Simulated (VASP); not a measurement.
Input of a VASP 6.6.1 run:

File INCAR:

```
SYSTEM = AlAs
PREC     = Accurate       ! precision mode
ENCUT    = 500            ! plane-wave cutoff, eV
EDIFF    = 1E-6           ! SCF threshold, eV
ISMEAR   = -1             ! smearing method
SIGMA    = 0.1            ! smearing width, eV
LREAL    = .False.        ! projectors in reciprocal space
LASPH    = .True.         ! aspherical terms in the spheres
NELM     = 120            ! most SCF steps
ALGO     = Normal         ! electronic algorithm
ISIF     = 2              ! what is computed and relaxed
LWAVE    = .False.        ! write WAVECAR
LCHARG   = .True.         ! write CHGCAR
GGA      = RE             ! functional
IVDW     = 13             ! dispersion correction
LELF     = .True.         ! ELF
LVHAR    = .True.       
NBANDS   = 11             ! bands
GGA_COMPAT= .False.
```

The input KPOINTS:

```
Automatic mesh
0
Gamma
  8 8 8
  0 0 0
```

POSCAR

```
AlAs
1.0
    0.0000000000      2.8304000000      2.8304000000
    2.8304000000      0.0000000000      2.8304000000
    2.8304000000      2.8304000000      0.0000000000
As Al
1 1
Direct
    0.2500000000      0.2500000000      0.2500000000
    0.0000000000      0.0000000000      0.0000000000
```

Potentials or basis: VASP PAW PBE potentials, release 64 (As, Al).

Launch:

```console
$ cat potpaw_PBE.64/As/POTCAR potpaw_PBE.64/Al/POTCAR > POTCAR
$ mpirun -np 1 vasp_std > vasp.out
```

What does it give for the pressure?

-0.6 GPa.

Predict the band gap on the k mesh.

1.49 eV, indirect (least direct gap 2.16 eV).

Caveat: the PAW data sets were made with another functional, which shifts forces and pressure a little. As with any semilocal functional, this revPBE gap is likely too small.

Time and hardware: the revPBE+D4 single point behind this (2 atoms in its input) took 29 s on one MPI rank of Intel Xeon 8259CL. The host was shared, so the time is rough.
